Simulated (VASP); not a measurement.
# HfO2 (CdI2 type) (P-3m1) in VASP: notebook, part 2 of 2

VASP 6.6.1. Earlier steps stand in the parts before.

**5. Relaxation of cell and atoms, PBE, target pressure 88 GPa, at which the enthalpy is minimised**

INCAR

```
SYSTEM = HfO2
ALGO     = Normal         ! electronic algorithm
EDIFF    = 1E-7           ! SCF threshold, eV
EDIFFG   = -0.005         ! ionic threshold
ENCUT    = 600            ! plane-wave cutoff, eV
GGA      = PE             ! functional
IBRION   = 2              ! ionic algorithm
ISIF     = 3              ! what is computed and relaxed
ISMEAR   = -1             ! smearing method
LASPH    = .TRUE.         ! aspherical terms in the spheres
LCHARG   = .FALSE.        ! write CHGCAR
LREAL    = .FALSE.        ! projectors in reciprocal space
LWAVE    = .FALSE.        ! write WAVECAR
NELM     = 60             ! most SCF steps
NSW      = 32             ! ionic steps
PREC     = Accurate       ! precision mode
PSTRESS  = 880.0        
SIGMA    = 0.05           ! smearing width, eV
```

KPOINTS

```
k-points
0
G
  13 13 7
  0 0 0
```

POSCAR

```
HfO2
1.0
    3.0882205114      0.0000000000      0.0000000000
   -1.5441102558      2.6744774154      0.0000000000
    0.0000000000      0.0000000000      3.3044618176
Hf O
1 2
Direct
    0.0000000000      0.0000000000      0.0000000000
    0.3333333333      0.6666666667      0.2718639633
    0.6666666667      0.3333333333      0.7281360367
```

Potentials or basis: VASP PAW PBE potentials, release 64 (Hf_pv, O).

Run with:

```bash
$ cat potpaw_PBE.64/Hf_pv/POTCAR potpaw_PBE.64/O/POTCAR > POTCAR
$ mpirun -np 1 vasp_std > vasp.out
```

OUTCAR:

```text
SYSTEM = HfO2
   EDIFF = 1E-7
   EDIFFG = -0.005
   ENCUT = 600
   GGA = PE
   IBRION = 2
   ISIF = 3
   ISMEAR = -1
   LASPH = .TRUE.
   LREAL = .FALSE.
   NELM = 60
   NSW = 32
   PREC = Accurate
   PSTRESS = 880.0

 ion  position               nearest neighbor table
   1  0.000  0.000  0.000-   2 2.00   3 2.00   3 2.00   2 2.00   3 2.00   2 2.00
   2  0.333  0.667  0.272-   1 2.00   1 2.00   1 2.00
   3  0.667  0.333  0.728-   1 2.00   1 2.00   1 2.00

  LATTYP: Found a hexagonal cell.
 ALAT       =     3.0882205114
 C/A-ratio  =     1.0700213296

  Lattice vectors:

 A1 = (   3.0882205114,   0.0000000000,   0.0000000000)
 A2 = (  -1.5441102558,   2.6744774154,   0.0000000000)
 A3 = (   0.0000000000,   0.0000000000,   3.3044618176)

Analysis of symmetry for initial positions (statically):
=====================================================================
 Subroutine PRICEL returns:
 Original cell was already a primitive cell.

 Routine SETGRP: Setting up the symmetry group for a
 hexagonal supercell.

 Subroutine GETGRP returns: Found 12 space group operations
 (whereof 12 operations were pure point group operations)
 out of a pool of 24 trial point group operations.

The static configuration has the point symmetry D_3d.

Analysis of symmetry for dynamics (positions and initial velocities):
=====================================================================
 Subroutine PRICEL returns:
 Original cell was already a primitive cell.

 Routine SETGRP: Setting up the symmetry group for a
 hexagonal supercell.

 Subroutine GETGRP returns: Found 12 space group operations
 (whereof 12 operations were pure point group operations)
 out of a pool of 24 trial point group operations.

The dynamic configuration has the point symmetry D_3d.

 Subroutine INISYM returns: Found 12 space group operations
 (whereof 12 operations are pure point group operations),
 and found     1 'primitive' translations

----------------------------------------------------------------------------------------

                                     Primitive cell

  volume of cell :      27.2928

  direct lattice vectors                    reciprocal lattice vectors
     3.088220511  0.000000000  0.000000000     0.323811074  0.186952411  0.000000000
    -1.544110256  2.674477415  0.000000000     0.000000000  0.373904821  0.000000000
     0.000000000  0.000000000  3.304461818     0.000000000  0.000000000  0.302621139

  length of vectors
     3.088220511  3.088220511  3.304461818     0.373904821  0.373904821  0.302621139

  position of ions in fractional coordinates (direct lattice)
     0.000000000  0.000000000  0.000000000
     0.333333333  0.666666667  0.271863963
     0.666666667  0.333333333  0.728136037

  ion indices of the primitive-cell ions
   primitive index   ion index
                 1           1
                 2           2
                 3           3

----------------------------------------------------------------------------------------

 KPOINTS: k-points

Automatic generation of k-mesh.
 Grid dimensions read from file:
 generate k-points for:   13   13    7

 Generating k-lattice:

[... 50 lines left out ...]
   NGXF,Y,Z  is equivalent  to a cutoff of  30.15, 30.15, 28.17 a.u.
 SYSTEM =  HfO2
   PREC   = accura    normal or accurate (medium, high low for compatibility)
   ISTART =      0    job   : 0-new  1-cont  2-samecut
   ICHARG =      2    charge: 1-file 2-atom 10-const
   ISPIN  =      1    spin polarized calculation?
   LNONCOLLINEAR =      F non collinear calculations
   LSORBIT =      F    spin-orbit coupling
   LASPH  =      T    aspherical Exc in radial PAW
   ENCUT  =  600.0 eV  44.10 Ry    6.64 a.u.   6.17  6.17  6.60*2*pi/ulx,y,z
   NELM   =     60;   NELMIN=  2; NELMDL= -5     # of ELM steps
   EDIFF  = 0.1E-06   stopping-criterion for ELM
   LREAL  =      F    real-space projection
   EDIFFG = -.5E-02   stopping-criterion for IOM
   NSW    =     32    number of steps for IOM
   IBRION =      2    ionic relax: 0-MD 1-quasi-New 2-CG
   NFREE  =      1    steps in history (QN), initial steepest desc. (CG)
   ISIF   =      3    stress and relaxation
   ISYM   =      2    0-nonsym 1-usesym 2-fastsym
   POTIM  = 0.5000    time-step for ionic-motion
   TEBEG  =    0.0;   TEEND  =   0.0 temperature during run
   PSTRESS=  880.0 pullay stress
   NELECT =      22.0000    total number of electrons
   NUPDOWN=      -1.0000    fix difference up-down
   EMIN   =  10.00;   EMAX   =-10.00  energy-range for DOS
   EFERMI =   0.00;   METHOD = LEGACY
   ISMEAR =    -1;   SIGMA  =   0.05  broadening in eV -4-tet -1-fermi 0-gaus
   EFERMI_NEDOS =   21; number of points for ismear=-14 and -15
   IALGO  =     38    algorithm
   IMIX   =      4    mixing-type and parameters
     AMIX     =   0.40;   BMIX     =  1.00
     AMIX_MAG =   1.60;   BMIX_MAG =  1.00
  volume/ion in A,a.u.               =       9.10        61.39
  Fermi-wavevector in a.u.,A,eV,Ry     =   1.523584  2.879156 31.583315  2.321308
  Thomas-Fermi vector in A             =   2.632007
   LORBIT       =      0    0 simple, 1 ext, 2 COOP (PROOUT), +10 PAW based schemes
   GGA     = PE    functional components
   LHFCALC =     F    Hartree Fock is set to
   AEXX    =    0.0000 exact exchange contribution
   IVDW    =     0    specifies the selected vdW correction
   LEPSILON=     F    determine dielectric tensor
   LRPA    =     F    only Hartree local field effects (RPA)
 conjugate gradient relaxation of ions
 non-spin polarized calculation
  energy-cutoff  :      600.00
  volume of cell :       27.29
 maximum number of plane-waves:       931
 NGX is ok and might be reduce to    28
   NGX = 13   NGY = 13   NGZ = 13

--------------------------------------- Ionic step        1  -------------------------------------------

 number of electron      21.9999999 magnetization

 Free energy of the ion-electron system (eV)
  ---------------------------------------------------
  ext. energy  EPLUGINS =         0.00000000
  ---------------------------------------------------
  free energy    TOTEN  =       -27.32172045 eV

  energy without entropy =      -27.32172045  energy(sigma->0) =      -27.32172045

------------------------ aborting loop because EDIFF is reached ----------------------------------------

  FORCE on cell =-STRESS in cart. coord.  units (eV):
  Direction    XX          YY          ZZ          XY          YZ          ZX
  --------------------------------------------------------------------------------------
  -------------------------------------------------------------------------------------
  Total       14.1626523     14.1626523     14.4492889     -0.0000000      0.0000000      0.0000000
  in kB      831.3946012    831.3946012    848.2211196     -0.0000000      0.0000000      0.0000000
  external PRESSURE =     -42.9965593 kB  Pullay stress =     880.0000000 kB
[... 182 lines left out ...]
--------------------------------------- Ionic step        6  -------------------------------------------

 number of electron      22.0000000 magnetization

 Free energy of the ion-electron system (eV)
  ---------------------------------------------------
  ext. energy  EPLUGINS =         0.00000000
  ---------------------------------------------------
  free energy    TOTEN  =       -27.22866029 eV

  energy without entropy =      -27.22866029  energy(sigma->0) =      -27.22866029

 E-fermi :   7.2250     XC(G=0): -12.9096

 val. band max:        6.2368522073   @ k =   0.0000   0.0000   0.0000
 cond. band min:       8.3433293464   @ k =   0.4615   0.0000   0.0000
 fundamental gap:      2.1064771390
 Fermi energy:         7.2250460168

 k-point     1 :       0.0000    0.0000    0.0000
  band No.  band energies     occupation
      1     -23.4684      2.00000
      2     -22.8235      2.00000
      3     -22.8235      2.00000
      4     -13.8517      2.00000
      5      -9.4631      2.00000
      6      -0.4417      2.00000
      7       0.0887      2.00000
      8       0.0887      2.00000
      9       5.2140      2.00000
     10       5.2140      2.00000
     11       6.2369      2.00000
     12      10.8726      0.00000
     13      11.2992      0.00000
     14      11.2992      0.00000
[... 401 lines left out ...]
      2     -22.9241      2.00000
      3     -22.8344      2.00000
      4     -13.4792      2.00000
      5      -9.8019      2.00000
      6      -0.2303      2.00000
      7       0.1928      2.00000
      8       0.7044      2.00000
      9       4.2593      2.00000
     10       5.1478      2.00000
     11       5.7860      2.00000
     12      10.9349      0.00000
     13      10.9763      0.00000
     14      11.3511      0.00000
     15      15.6588      0.00000

 [... further k-points ...]

------------------------ aborting loop because EDIFF is reached ----------------------------------------

  FORCE on cell =-STRESS in cart. coord.  units (eV):
  Direction    XX          YY          ZZ          XY          YZ          ZX
  --------------------------------------------------------------------------------------
  -------------------------------------------------------------------------------------
  Total       14.9004404     14.9004404     14.9029108     -0.0000000     -0.0000000      0.0000000
  in kB      880.3657066    880.3657066    880.5116611     -0.0000000     -0.0000000      0.0000000
  external PRESSURE =       0.4143581 kB  Pullay stress =     880.0000000 kB
[... 22 lines left out ...]
  energy  without entropy=      -27.2286602863  energy(sigma->0) =      -27.22866029

  enthalpy is  TOTEN    =       -12.3344095273 eV   P V=       14.8942507589

 reached required accuracy - stopping structural energy minimisation
```

It took 2.2 min on 1 thread of Intel Xeon Platinum 8488C (Sapphire Rapids), shared host; peak memory 0.22 GiB.

What came out:

```yaml
Free_energy: -27.2287 eV
Relaxed_volume: 9.04 Å³/atom
Relaxed_cell: a = 3.081 Å, b = 3.081 Å, c = 3.300 Å, α = 90.00°, β = 90.00°, γ = 120.00°
Space_group_after_relaxing_to_0.1_Å: P-3m1 (No. 164)
Energy_change_on_relaxing_the_run_minimises_the_enthalpy: +31.0 meV/atom
Ionic_steps: 6
Pressure_after_relaxing: 88.0 GPa
Band_gap_on_the_k_mesh: 2.11 eV (least direct gap 2.79 eV)
```

The path:
```
step  energy change (eV)  largest force (eV/Å)  pressure (GPa)  volume (Å³)
   1              0.0000                0.2210           83.70        27.29
   2              0.5715                0.6634          107.17        26.34
   3              0.1032                0.0554           88.13        27.10
   4              0.1053                0.0520           88.22        27.10
   5              0.0901                0.0148           88.00        27.12
   6              0.0931                0.0017           88.04        27.12
```

Final structure:
```
Hf O
1.0
     3.08054    0.00000    0.00000
    -1.54027    2.66782    0.00000
     0.00000    0.00000    3.29962
Hf O
1 2
Direct
  0.00000 0.00000 0.00000
  0.33333 0.66667 0.27067
  0.66667 0.33333 0.72933
```

Levels at points of the mesh, in eV from the valence-band top:
```
           k point  band 9  band 10  band 11  band 12  band 13  band 14
(0.00, 0.00, 0.00)   -1.02    -1.02     0.00     4.64     5.06     5.06
```

Caveat: the cell is relaxed towards a set pressure, so the run minimises the enthalpy, not the energy; spin-orbit coupling is left out, which moves the levels of the heavy elements.

**6. The runs side by side**

| task | cell | cutoff (eV) | gap on the mesh (eV) | pressure (GPa) | largest force (eV/Å) |
| --- | --- | --- | --- | --- | --- |
| single point | a = 3.088, b = 3.088, c = 3.304 Å, angles 90.0, 90.0, 120.0°, 3 atoms, atomic positions A | 520 | 2.06 | 84.1 | 0.21 |
| single point | a = 3.090, b = 3.090, c = 3.301 Å, angles 90.0, 90.0, 120.0°, 3 atoms, atomic positions A | 520 | 2.05 | 83.9 | 0.22 |
| relaxation of cell and atoms | relaxed to 88 GPa from a = 2.674, b = 2.674, c = 4.278 Å, angles 90.0, 90.0, 120.0°, 3 atoms, atomic positions B | 600 | 2.13 | 88.0 | - |
| relaxation of cell and atoms | relaxed to 88 GPa from a = 3.088, b = 3.088, c = 3.304 Å, angles 90.0, 90.0, 120.0°, 3 atoms, atomic positions A | 600 | 2.11 | 88.0 | - |

Alike in all rows: level PBE; potentials or basis VASP PAW PBE potentials, release 64 (Hf_pv, O); no spin polarisation; k mesh 13 × 13 × 7; smearing fermi-dirac 0.05 eV.

Caveats: spin-orbit coupling is left out, which moves the levels of the heavy elements; the cell stands under pressure (at least some runs); the cell is relaxed towards a set pressure, so the run minimises the enthalpy, not the energy (at least some runs); a cell axis changed by over 15 % at a fixed basis, so the end point is rough (at least some runs).

Total energies depend on the potentials used, so only differences within one code and one set of settings carry meaning.
